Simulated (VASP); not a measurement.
# Y (P6_3/mmc) in VASP: a series of runs

Runs on Y. Level: LDA. Tasks: single point.

Program: VASP 6.6.1. These are calculated values, not measurements. Logs are shortened: lines on timing, memory, paths and dates and some standing lists are left out, and cuts for length are marked.

**1. The cell of the first run**

It takes space group P6_3/mmc (No. 194, hexagonal). Conventional cell: a = 3.539 Å, b = 3.539 Å, c = 5.525 Å, α = 90.00°, β = 90.00°, γ = 120.00°. Y (site symmetry -6m2) has 12 Y at 3.44 to 3.54 Å within 4.5 Å.

**2. Single point, LDA**

INCAR

```
SYSTEM = Y
  PREC = Accurate
  ENCUT = 520
  EDIFF = 1E-7
  ISMEAR = 1
  SIGMA = 0.1
  LREAL = .False.
  LASPH = .True.
  NELM = 60
  ALGO = Normal
  ISIF = 2
  LWAVE = .False.
  LCHARG = .False.
  GGA = CA
  NBANDS = 18
```

KPOINTS

```
regular mesh
0
Gamma
  10 10 6
  0 0 0
```

POSCAR

```
Y
1.0
    3.5392700426      0.0000000000      0.0000000000
   -1.7696350213      3.0650977678      0.0000000000
    0.0000000000      0.0000000000      5.5248319794
Y
2
Direct
    0.3333333333      0.6666666667      0.2500000000
    0.6666666667      0.3333333333      0.7500000000
```

Potentials or basis: VASP PAW LDA potentials, release 64 (Y_sv).

The run is started by

```console
> cat potpaw_LDA.64/Y_sv/POTCAR > POTCAR
> mpirun -np 1 vasp_std > vasp.out
```

OUTCAR:

```text
SYSTEM = Y
   PREC = Accurate
   ENCUT = 520
   EDIFF = 1E-7
   ISMEAR = 1
   LREAL = .False.
   LASPH = .True.
   NELM = 60
   ISIF = 2
   GGA = CA

 ion  position               nearest neighbor table
   1  0.333  0.667  0.250-   2 3.44   2 3.44   2 3.44   2 3.44   2 3.44   2 3.44
   2  0.667  0.333  0.750-   1 3.44   1 3.44   1 3.44   1 3.44   1 3.44   1 3.44

  LATTYP: Found a hexagonal cell.
 ALAT       =     3.5392700426
 C/A-ratio  =     1.5610088840

  Lattice vectors:

 A1 = (   3.5392700426,   0.0000000000,   0.0000000000)
 A2 = (  -1.7696350213,   3.0650977678,   0.0000000000)
 A3 = (   0.0000000000,   0.0000000000,   5.5248319794)

Analysis of symmetry for initial positions (statically):
=====================================================================
 Subroutine PRICEL returns:
 Original cell was already a primitive cell.

 Routine SETGRP: Setting up the symmetry group for a
 hexagonal supercell.

 Subroutine GETGRP returns: Found 24 space group operations
 (whereof 12 operations were pure point group operations)
 out of a pool of 24 trial point group operations.

The static configuration has the point symmetry D_3d.
 The point group associated with its full space group is D_6h.

Analysis of symmetry for dynamics (positions and initial velocities):
=====================================================================
 Subroutine PRICEL returns:
 Original cell was already a primitive cell.

 Routine SETGRP: Setting up the symmetry group for a
 hexagonal supercell.

 Subroutine GETGRP returns: Found 24 space group operations
 (whereof 12 operations were pure point group operations)
 out of a pool of 24 trial point group operations.

The dynamic configuration has the point symmetry D_3d.
 The point group associated with its full space group is D_6h.

 Subroutine INISYM returns: Found 24 space group operations
 (whereof 12 operations are pure point group operations),
 and found     1 'primitive' translations

----------------------------------------------------------------------------------------

                                     Primitive cell

  volume of cell :      59.9345

  direct lattice vectors                    reciprocal lattice vectors
     3.539270043  0.000000000  0.000000000     0.282544137  0.163126934  0.000000000
    -1.769635021  3.065097768  0.000000000     0.000000000  0.326253867  0.000000000
     0.000000000  0.000000000  5.524831979     0.000000000  0.000000000  0.181000980

  length of vectors
     3.539270043  3.539270043  5.524831979     0.326253867  0.326253867  0.181000980

  position of ions in fractional coordinates (direct lattice)
     0.333333333  0.666666667  0.250000000
     0.666666667  0.333333333  0.750000000

  ion indices of the primitive-cell ions
   primitive index   ion index
                 1           1
                 2           2

----------------------------------------------------------------------------------------

 KPOINTS: regular mesh

Automatic generation of k-mesh.
 Grid dimensions read from file:
 generate k-points for:   10   10    6

 Generating k-lattice:

  Cartesian coordinates                     Fractional coordinates (reciprocal lattice)
     0.028254414  0.016312693  0.000000000     0.100000000  0.000000000  0.000000000
     0.000000000  0.032625387  0.000000000     0.000000000  0.100000000  0.000000000
     0.000000000  0.000000000  0.030166830     0.000000000  0.000000000  0.166666667

  Length of vectors
     0.032625387  0.032625387  0.030166830

  Shift w.r.t. Gamma in fractional coordinates (k-lattice)
     0.000000000  0.000000000  0.000000000

 Subroutine IBZKPT returns following result:
 ===========================================

 Found     56 irreducible k-points:

 Following reciprocal coordinates:
            Coordinates               Weight
  0.000000  0.000000  0.000000      1.000000
  0.100000  0.000000  0.000000      6.000000
  0.200000  0.000000  0.000000      6.000000
  0.300000  0.000000  0.000000      6.000000
  0.400000 -0.000000  0.000000      6.000000
  0.500000  0.000000  0.000000      3.000000
[... 16 lines left out ...]
  0.300000  0.100000  0.166667     24.000000
  0.400000  0.100000  0.166667     24.000000
 [... further k-points ...]
   k-points           NKPTS =     56   k-points in BZ     NKDIM =     56   number of bands    NBANDS=     18
   number of dos      NEDOS =    301   number of ions     NIONS =      2
   total plane-waves  NPLWV =  32928
   dimension x,y,z NGX =    28 NGY =   28 NGZ =   42
   dimension x,y,z NGXF=    56 NGYF=   56 NGZF=   84
   ions per type =               2
   NGX,Y,Z   is equivalent  to a cutoff of  13.15, 13.15, 12.64 a.u.
   NGXF,Y,Z  is equivalent  to a cutoff of  26.30, 26.30, 25.28 a.u.
 SYSTEM =  Y
   PREC   = accura    normal or accurate (medium, high low for compatibility)
   ISTART =      0    job   : 0-new  1-cont  2-samecut
   ICHARG =      2    charge: 1-file 2-atom 10-const
   ISPIN  =      1    spin polarized calculation?
   LNONCOLLINEAR =      F non collinear calculations
   LSORBIT =      F    spin-orbit coupling
   LASPH  =      T    aspherical Exc in radial PAW
   ENCUT  =  520.0 eV  38.22 Ry    6.18 a.u.   6.58  6.58 10.27*2*pi/ulx,y,z
   NELM   =     60;   NELMIN=  2; NELMDL= -5     # of ELM steps
   EDIFF  = 0.1E-06   stopping-criterion for ELM
   LREAL  =      F    real-space projection
   EDIFFG = 0.1E-05   stopping-criterion for IOM
   NSW    =      0    number of steps for IOM
   IBRION =     -1    ionic relax: 0-MD 1-quasi-New 2-CG
   NFREE  =      0    steps in history (QN), initial steepest desc. (CG)
   ISIF   =      2    stress and relaxation
   ISYM   =      2    0-nonsym 1-usesym 2-fastsym
   POTIM  = 0.5000    time-step for ionic-motion
   TEBEG  =    0.0;   TEEND  =   0.0 temperature during run
   PSTRESS=    0.0 pullay stress
   NELECT =      22.0000    total number of electrons
   NUPDOWN=      -1.0000    fix difference up-down
   EMIN   =  10.00;   EMAX   =-10.00  energy-range for DOS
   EFERMI =   0.00;   METHOD = LEGACY
   ISMEAR =     1;   SIGMA  =   0.10  broadening in eV -4-tet -1-fermi 0-gaus
   EFERMI_NEDOS =   21; number of points for ismear=-14 and -15
   IALGO  =     38    algorithm
   IMIX   =      4    mixing-type and parameters
     AMIX     =   0.40;   BMIX     =  1.00
     AMIX_MAG =   1.60;   BMIX_MAG =  1.00
  volume/ion in A,a.u.               =      29.97       202.23
  Fermi-wavevector in a.u.,A,eV,Ry     =   1.172168  2.215077 18.694117  1.373979
  Thomas-Fermi vector in A             =   2.308601
   LORBIT       =      0    0 simple, 1 ext, 2 COOP (PROOUT), +10 PAW based schemes
   GGA     = CA    functional components
   LHFCALC =     F    Hartree Fock is set to
   AEXX    =    0.0000 exact exchange contribution
   IVDW    =     0    specifies the selected vdW correction
   LEPSILON=     F    determine dielectric tensor
   LRPA    =     F    only Hartree local field effects (RPA)
 non-spin polarized calculation
 Methfessel and Paxton  Order N= 1 SIGMA  =   0.10
  energy-cutoff  :      520.00
  volume of cell :       59.93
 maximum number of plane-waves:      1641
 NGX is ok and might be reduce to    28

 number of electron      22.0000000 magnetization

 Free energy of the ion-electron system (eV)
  ---------------------------------------------------
  ext. energy  EPLUGINS =         0.00000000
  ---------------------------------------------------
  free energy    TOTEN  =       -13.89664287 eV

  energy without entropy =      -13.89816464  energy(sigma->0) =      -13.89715013

 E-fermi :   3.3198     XC(G=0): -10.0053

 val. band max:        3.3158889252   @ k =   0.4000   0.2000   0.3333
 cond. band min:       3.3200290374   @ k =   0.5000   0.0000   0.5000
 fundamental gap:      0.0041401122
 Fermi energy:         3.3198167814

 k-point     1 :       0.0000    0.0000    0.0000
  band No.  band energies     occupation
      1     -38.9607      2.00000
      2     -38.8469      2.00000
      3     -19.4923      2.00000
      4     -18.8420      2.00000
      5     -18.8420      2.00000
      6     -18.7184      2.00000
[... 10 lines left out ...]
     17       6.1765      0.00000
     18       6.1765      0.00000

 k-point     2 :       0.1000    0.0000    0.0000
  band No.  band energies     occupation
      1     -38.9533      2.00000
      2     -38.8444      2.00000
      3     -19.4681      2.00000
      4     -18.8912      2.00000
      5     -18.8588      2.00000
      6     -18.7702      2.00000
[... 10 lines left out ...]
     17       5.9343      0.00000
     18       5.9601      0.00000

 k-point     3 :       0.2000    0.0000    0.0000
  band No.  band energies     occupation
      1     -38.9331      2.00000
      2     -38.8383      2.00000
      3     -19.4001      2.00000
      4     -19.0204      2.00000
      5     -18.9008      2.00000
      6     -18.9004      2.00000
[... 10 lines left out ...]
     17       6.3601      0.00000
     18       6.5288      0.00000

 k-point     4 :       0.3000    0.0000    0.0000
  band No.  band energies     occupation
      1     -38.9061      2.00000
      2     -38.8326      2.00000
      3     -19.3020      2.00000
      4     -19.1803      2.00000
      5     -19.0521      2.00000
      6     -18.9497      2.00000
[... 10 lines left out ...]
     17       7.1384      0.00000
     18       7.4223      0.00000

 k-point     5 :       0.4000   -0.0000    0.0000
  band No.  band energies     occupation
      1     -38.8811      2.00000
      2     -38.8312      2.00000
      3     -19.3089      2.00000
      4     -19.1991      2.00000
      5     -19.1686      2.00000
      6     -18.9877      2.00000
[... 10 lines left out ...]
     17       8.2289      0.00000
     18       8.4147      0.00000

 k-point     6 :       0.5000    0.0000    0.0000
  band No.  band energies     occupation
      1     -38.8697      2.00000
      2     -38.8325      2.00000
      3     -19.3578      2.00000
      4     -19.2119      2.00000
      5     -19.1456      2.00000
      6     -19.0020      2.00000
[... 10 lines left out ...]
     17       9.1116      0.00000
     18       9.2890      0.00000

 k-point     7 :       0.1000    0.1000    0.0000
  band No.  band energies     occupation
      1     -38.9394      2.00000
      2     -38.8401      2.00000
      3     -19.4219      2.00000
      4     -18.9673      2.00000
      5     -18.9200      2.00000
      6     -18.8336      2.00000
[... 10 lines left out ...]
     17       6.0670      0.00000
     18       6.4343      0.00000

 k-point     8 :       0.2000    0.1000    0.0000
  band No.  band energies     occupation
      1     -38.9158      2.00000
      2     -38.8343      2.00000
      3     -19.3383      2.00000
      4     -19.0994      2.00000
      5     -19.0314      2.00000
      6     -18.9092      2.00000
[... 10 lines left out ...]
     17       6.6201      0.00000
     18       7.2884      0.00000
[... 229 lines left out ...]
     17       8.1807      0.00000
     18       8.2016      0.00000

 k-point    20 :       0.5000    0.0000    0.1667
  band No.  band energies     occupation
      1     -38.8672      2.00000
      2     -38.8350      2.00000
      3     -19.3979      2.00000
      4     -19.2611      2.00000
      5     -19.0761      2.00000
      6     -18.9883      2.00000
[... 10 lines left out ...]
     17       8.8114      0.00000
     18       9.0913      0.00000

 k-point    21 :       0.1000    0.1000    0.1667
  band No.  band energies     occupation
      1     -38.9328      2.00000
      2     -38.8468      2.00000
      3     -19.3855      2.00000
      4     -18.9503      2.00000
      5     -18.9261      2.00000
      6     -18.8571      2.00000
[... 10 lines left out ...]
     17       6.2945      0.00000
     18       6.6487      0.00000

 k-point    22 :       0.2000    0.1000    0.1667
  band No.  band energies     occupation
      1     -38.9104      2.00000
      2     -38.8398      2.00000
      3     -19.3319      2.00000
      4     -19.0788      2.00000
      5     -19.0354      2.00000
      6     -18.9190      2.00000
[... 10 lines left out ...]
     17       6.8199      0.00000
     18       7.2934      0.00000

 k-point    23 :       0.3000    0.1000    0.1667
  band No.  band energies     occupation
      1     -38.8855      2.00000
      2     -38.8350      2.00000
      3     -19.3216      2.00000
      4     -19.1911      2.00000
      5     -19.0976      2.00000
      6     -18.9769      2.00000
[... 10 lines left out ...]
     17       7.8478      0.00000
     18       8.0832      0.00000

 k-point    24 :       0.4000    0.1000    0.1667
  band No.  band energies     occupation
      1     -38.8673      2.00000
      2     -38.8349      2.00000
      3     -19.3716      2.00000
      4     -19.2422      2.00000
      5     -19.0882      2.00000
      6     -18.9977      2.00000
[... 10 lines left out ...]
     17       8.4649      0.00000
     18       8.7411      0.00000

 [... further k-points ...]
[... 5 lines left out ...]
  --------------------------------------------------------------------------------------
  -------------------------------------------------------------------------------------
  Total        0.0271708      0.0271708     -0.2245473      0.0000000     -0.0000000      0.0000000
  in kB        0.7263342      0.7263342     -6.0026261      0.0000000     -0.0000000      0.0000000
  external PRESSURE =      -1.5166526 kB  Pullay stress =       0.0000000 kB

 VOLUME and BASIS-vectors are now :
 -----------------------------------------------------------------------------
  energy-cutoff  :      520.00
  volume of cell :       59.93
      direct lattice vectors                 reciprocal lattice vectors
     3.539270043  0.000000000  0.000000000     0.282544137  0.163126934  0.000000000
    -1.769635021  3.065097768  0.000000000     0.000000000  0.326253867  0.000000000
     0.000000000  0.000000000  5.524831979     0.000000000  0.000000000  0.181000980

 POSITION                                       TOTAL-FORCE (eV/Angst)
 -----------------------------------------------------------------------------------
     -0.00000      2.04340      1.38121        -0.000000     -0.000000      0.000000
      1.76964      1.02170      4.14362         0.000000      0.000000      0.000000
 -----------------------------------------------------------------------------------
    total drift:                               -0.000000      0.000000     -0.000000

  FREE ENERGIE OF THE ION-ELECTRON SYSTEM (eV)
  ---------------------------------------------------
  free  energy   TOTEN  =       -13.8966428733 eV

  energy  without entropy=      -13.8981646414  energy(sigma->0) =      -13.89715013
```

Run time: 81 s. Hardware: 1 thread of Oxide Virtual Turin-like, shared host; peak memory 0.16 GiB.

What came out:

```yaml
Free_energy: -13.8966 eV
Pressure: -0.2 GPa
Band_gap_on_the_k_mesh: zero (bands 11 and 12 overlap by 1.77 eV)
```

(Continued in part 2 of 2.)

The gap in the log of VASP goes by the Fermi energy; the results here count the filled bands.